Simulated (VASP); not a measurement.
Write the native input for VASP 6.6.1 that does the following.

```
Task                   : single point
Functional             : PBE
Potentials or basis    : VASP PAW PBE potentials, release 64 (Sc_sv, As)
Cutoff                 : 500 eV
k mesh                 : 4 × 4 × 3
Occupations            : gaussian, width 0.2 eV
Spin                   : no spin polarisation
Dipole correction      : no
Further INCAR settings : ALGO = Normal; EDIFF = 1e-06; NBANDS = 38
```

The structure of Sc4As3 lies in POSCAR:

```
Sc4As3
1.0
    4.7702421563      0.0000000029      0.0000000000
   -2.3851210807      4.1311508881      0.0000000000
    0.0000000000      0.0000000000      8.2689308184
Sc As
4 3
Direct
    0.3333333333      0.6666666667      0.5000000000
    0.6666666667      0.3333333333      0.5000000000
    0.3333333333      0.6666666667      0.0000000000
    0.6666666667      0.3333333333      0.0000000000
    0.0000000000      0.0000000000      0.1569423705
    0.0000000000      0.0000000000      0.8430576295
    0.0000000000      0.0000000000      0.5000000000
```

The cell was generated, and may not be a known phase.

The input as run:

INCAR

```
PREC     = Accurate       # precision mode
ENCUT    = 500            # plane-wave cutoff, eV
EDIFF    = 1E-6           # SCF threshold, eV
ISMEAR   = 0              # smearing method
SIGMA    = 0.2            # smearing width, eV
LREAL    = False          # projectors in reciprocal space
LASPH    = True           # aspherical terms in the spheres
NELM     = 120            # most SCF steps
ALGO     = Normal         # electronic algorithm
ISIF     = 2              # what is computed and relaxed
LWAVE    = False          # write WAVECAR
LCHARG   = False          # write CHGCAR
GGA      = PE             # functional
NBANDS   = 38             # bands
GGA_COMPAT= False
```

KPOINTS

```
Automatic mesh
0
Gamma
  4 4 3
```

Potentials or basis: VASP PAW PBE potentials, release 64 (Sc_sv, As).

Command:

```sh
$ cat potpaw_PBE.64/Sc_sv/POTCAR potpaw_PBE.64/As/POTCAR > POTCAR
$ mpirun -np 1 vasp_std > vasp.out
```

It gave:

| Item | Value |
| --- | --- |
| Pressure | 0.2 GPa |
| Largest force | 0.029 eV/Å |
| Band gap on the k mesh | zero (an odd number of electrons rules out a gap without spin polarisation) |

Caveat: the k points lie up to 0.38 Å⁻¹ apart, too coarse for converged energies and pressures of a metal; an odd number of electrons without spin polarisation forces a metal; a magnetic or distorted state may lie lower.

Run time: 58 s on 1 thread of Intel Xeon 8481C, on a shared host, peak memory 0.27 GiB.
